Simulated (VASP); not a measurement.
Here is a VASP 6.6.1 calculation.

POSCAR

```
Ga
1.0
    1.4784385925     -4.1447261231      0.0000000000
    1.4784385925      4.1447261231      0.0000000000
    0.0000000000      0.0000000000      3.2321726471
Ga
2
Direct
    0.1330000000      0.8670000000      0.7500000000
    0.8670000000      0.1330000000      0.2500000000
```

INCAR.step1

```
SYSTEM = Ga
PREC     = Accurate       ! precision mode
ENCUT    = 520            ! plane-wave cutoff, eV
EDIFF    = 1E-5           ! SCF threshold, eV
ISMEAR   = -1             ! smearing method
SIGMA    = 0.05           ! smearing width, eV
LREAL    = .FALSE.        ! projectors in reciprocal space
LASPH    = .TRUE.         ! aspherical terms in the spheres
NELM     = 100            ! most SCF steps
ALGO     = Normal         ! electronic algorithm
ISIF     = 2              ! what is computed and relaxed
LWAVE    = .TRUE.         ! write WAVECAR
GGA      = PE             ! functional
NBANDS   = 20             ! bands
KPAR     = 2
```

Contents of INCAR.step2:

```
SYSTEM = Ga
PREC     = Accurate       ! precision mode
ENCUT    = 520            ! plane-wave cutoff, eV
EDIFF    = 1E-7           ! SCF threshold, eV
ISMEAR   = -1             ! smearing method
SIGMA    = 0.05           ! smearing width, eV
LREAL    = .FALSE.        ! projectors in reciprocal space
LASPH    = .TRUE.         ! aspherical terms in the spheres
NELM     = 100            ! most SCF steps
ALGO     = Normal         ! electronic algorithm
ISIF     = 2              ! what is computed and relaxed
LWAVE    = .FALSE.        ! write WAVECAR
LCHARG   = .TRUE.         ! write CHGCAR
GGA      = PE             ! functional
LHFCALC  = .TRUE.         ! exact exchange
AEXX     = 0.25           ! exact-exchange fraction
PRECFOCK = Normal       
LVHAR    = .TRUE.       
ISTART   = 1            
NBANDS   = 20             ! bands
KPAR     = 2
```

File KPOINTS:

```
regular mesh
0
G
  6 6 4
  0 0 0
```

Potentials or basis: VASP PAW PBE potentials, release 64 (Ga_d).

Command:

```bash
$ cat potpaw_PBE.64/Ga_d/POTCAR > POTCAR
$ cp INCAR.step1 INCAR
$ mpirun -np 2 vasp_std > vasp.out
$ cp INCAR.step2 INCAR
$ mpirun -np 2 vasp_std > vasp.out
```

Problem. What does it give for the pressure?

Solution. -4.1 GPa.

Problem. Predict the largest force.

Solution. 0.445 eV/Å.

Stress tensor (GPa, compression positive):
```
-6.67  0.00  0.00
 0.00 -6.62  0.00
 0.00  0.00  0.98
```

Caveat: the k points lie up to 0.49 Å⁻¹ apart, too coarse for converged energies and pressures of a metal; the PAW data sets were made with another functional, which shifts forces and pressure a little.

Cost: the PBE0 single point behind this (2 atoms in its input) took 2.2 h (wall time) on 2 MPI ranks of Intel Xeon Platinum 8375C (Ice Lake). The host was shared with other jobs.
